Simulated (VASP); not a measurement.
Set up this calculation in VASP 6.6.1, as the native input.

| Property | Result |
| --- | --- |
| Task | single point |
| Functional | PBE |
| Potentials or basis | VASP PAW PBE potentials, release 64 (Zn, Se) |
| Cutoff | 500 eV |
| k mesh | 4 × 2 × 4 |
| Occupations | gaussian, width 0.01 eV |
| Spin | no spin polarisation |
| Dipole correction | no |
| Further INCAR settings | ALGO = Normal; EDIFF = 1e-06; NBANDS = 26 |

The structure of ZnSe lies in POSCAR:

```
ZnSe
1.0
    4.0637136913      0.0000000000      0.0000000000
    0.0000000000      5.7469590158      0.0000000000
    0.0000000000      0.0000000000      4.0468540841
Zn Se
2 2
Direct
    0.0000000000     -0.0003230530      0.0000000000
    0.5000000000      0.4996769470      0.5000000000
    0.0000000000      0.2503230530      0.5000000000
    0.5000000000      0.7503230530      0.0000000000
```

The input as run:

INCAR

```
SYSTEM = ZnSe
PREC = Accurate
ENCUT = 500
EDIFF = 1E-6
ISMEAR = 0
SIGMA = 0.01
LREAL = .FALSE.
LASPH = .TRUE.
NELM = 120
ALGO = Normal
ISIF = 2
LWAVE = .FALSE.
LCHARG = .FALSE.
GGA = PE
NBANDS = 26
GGA_COMPAT = .FALSE.
```

KPOINTS

```
regular mesh
0
G
  4 2 4
  0 0 0
```

Potentials or basis: VASP PAW PBE potentials, release 64 (Zn, Se).

Launch:

```sh
$ cat potpaw_PBE.64/Zn/POTCAR potpaw_PBE.64/Se/POTCAR > POTCAR
$ mpirun -np 1 vasp_std > vasp.out
```

It gave:

The pressure is 0.1 GPa. The band gap on the k mesh is 1.12 eV.

Caveat: the k points lie up to 0.55 Å⁻¹ apart.

It took 42 s on 1 thread of Intel(R) Xeon(R) Processor (Emerald Rapids) (shared host), peak memory 0.2 GiB.
